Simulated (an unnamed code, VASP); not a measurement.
## BeAu2S2 in VASP and in the unnamed code

Contents of INCAR:

```
SYSTEM = BeAu2S2
PREC     = Accurate       ! precision mode
ENCUT    = 520            ! plane-wave cutoff, eV
EDIFF    = 1E-6           ! SCF threshold, eV
ISMEAR   = 0              ! smearing method
SIGMA    = 0.1            ! smearing width, eV
LREAL    = .False.        ! projectors in reciprocal space
LASPH    = .True.         ! aspherical terms in the spheres
NELM     = 60             ! most SCF steps
ALGO     = Normal         ! electronic algorithm
ISIF     = 2              ! what is computed and relaxed
LWAVE    = .False.        ! write WAVECAR
LCHARG   = .False.        ! write CHGCAR
GGA      = PE             ! functional
NBANDS   = 26             ! bands
```

The input KPOINTS:

```
Automatic mesh
0
Gamma
  6 6 6
  0 0 0
```

The input POSCAR:

```
BeAu2S2
1.0
   -1.8372169800      1.8372169800      5.8963399700
    1.8372169800     -1.8372169800      5.8963399700
    1.8372169800      1.8372169800     -5.8963399700
Be S Au
1 2 2
Direct
    0.0000000000      0.0000000000      0.0000000000
    0.1381600100      0.1381600100      0.0000000000
    0.8618399900      0.8618399900      0.0000000000
    0.3475900000      0.3475900000      0.0000000000
    0.6524100000      0.6524100000      0.0000000000
```

Input for the unnamed code:

```yaml
crystal:
  lattice:
    - [-1.83721698, 1.83721698, 5.89633997]
    - [1.83721698, -1.83721698, 5.89633997]
    - [1.83721698, 1.83721698, -5.89633997]
  atoms:
    - { symbol: Be, position: [0.0, 0.0, 0.0] }
    - { symbol: S, position: [0.13816001, 0.13816001, 0.0] }
    - { symbol: S, position: [0.86183999, 0.86183999, 0.0] }
    - { symbol: Au, position: [0.34759, 0.34759, 0.0] }
    - { symbol: Au, position: [0.65241, 0.65241, 0.0] }
basis:
  ecutwfc: 420
kpoints:
  mp_grid: { grid: [6, 6, 6] }
hamiltonian:
  xc: pbe
scf:
  occupations: { method: gaussian, width: 0.1 }
  lower_state_search: "off"
output:
  forces: true
  stress: true
  eigenvalues: true
```

Change from the starting cell: species swapped into the Sc2BC2 type (I4/mmm, No. 139).

Alike in both runs: task single point; functional PBE; k mesh 6 × 6 × 6; occupations gaussian, width 0.1 eV; no spin polarisation.

|  | VASP | unnamed code |
| --- | --- | --- |
| version | VASP 6.6.1 | unnamed code |
| potentials or method | VASP PAW PBE potentials, release 64 (Be, S, Au) | scalar-relativistic, plane waves, PAW |
| plane-wave cutoff (eV) | 520 | 420 |
| valence electrons in the cell | 36 | 52 |

VASP gave:

- gap on the k mesh at the Fermi level (eV): none
- rms of the force components (eV/Å): 2.454

Task: Estimate the unnamed code's values.

Result: gap on the k mesh at the Fermi level (eV): none; rms of the force components (eV/Å): 2.471.

Atom by atom the forces differ by 0.019 eV/Å (rms over components). A gap of «none» marks a metal or a gap that the smearing closes. With one functional, cell and mesh, what is left measures potentials, basis and numerics. VASP's potentials hold 36 valence electrons a cell and the unnamed code's 52, so a difference there can come from the potentials and not from the codes.

The k mesh is coarse, so the values compare programs but aren't converged. Spin-orbit coupling is off throughout.

Time and hardware:

- unnamed code: 3.2 s of wall time on 1 thread of an Arm Neoverse V2, started by `dft run input.yaml --threads 1 --pin off --max-ram 2560MiB --backend cpu --events-out ev --progress --plain --runs-dir out`.

Each run was timed once on a shared host, so it is rough. A time includes anything else that the run computed. The unnamed code was a development build. These times show the scale of the cost.
